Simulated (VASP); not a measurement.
Here is a VASP 6.6.1 calculation.

INCAR

```
PREC = Accurate ; ENCUT = 520
EDIFF = 1E-7 ; ISMEAR = 0
SIGMA = 0.1 ; LREAL = F
LASPH = T ; NELM = 60
ALGO = Normal ; ISIF = 2
LWAVE = F ; LCHARG = F
GGA = PE ; NBANDS = 33
```

Contents of KPOINTS:

```
regular mesh
0
Gamma
  10 10 10
```

Contents of POSCAR:

```
TiC
1.0
    4.2553435060      0.0000000000      0.0000000000
    0.0000000000      4.2553435060      0.0000000000
    0.0000000000      0.0000000000      4.2553435060
Ti C
3 3
Direct
    0.5000000000      0.5000000000      0.0000000000
    0.0000000000      0.5000000000      0.5000000000
    0.5000000000      0.0000000000      0.5000000000
    0.0000000000      0.5000000000      0.0000000000
    0.5000000000      0.0000000000      0.0000000000
    0.0000000000      0.0000000000      0.5000000000
```

Potentials or basis: VASP PAW PBE potentials, release 64 (Ti_sv, C).

The run is started by

```bash
$ cat potpaw_PBE.64/Ti_sv/POTCAR potpaw_PBE.64/C/POTCAR > POTCAR
$ mpirun -np 1 vasp_std > vasp.out
```

Problem. Estimate the pressure.

Solution. 0.0 GPa.

Problem. Predict the band gap on the k mesh.

Solution. Zero (bands 24 and 25 overlap by 0.89 eV).

Time and hardware: the PBE single point behind this (6 atoms in its input) needed 9 min of wall time on one MPI rank of AMD EPYC 7R13. The host was shared with other jobs.
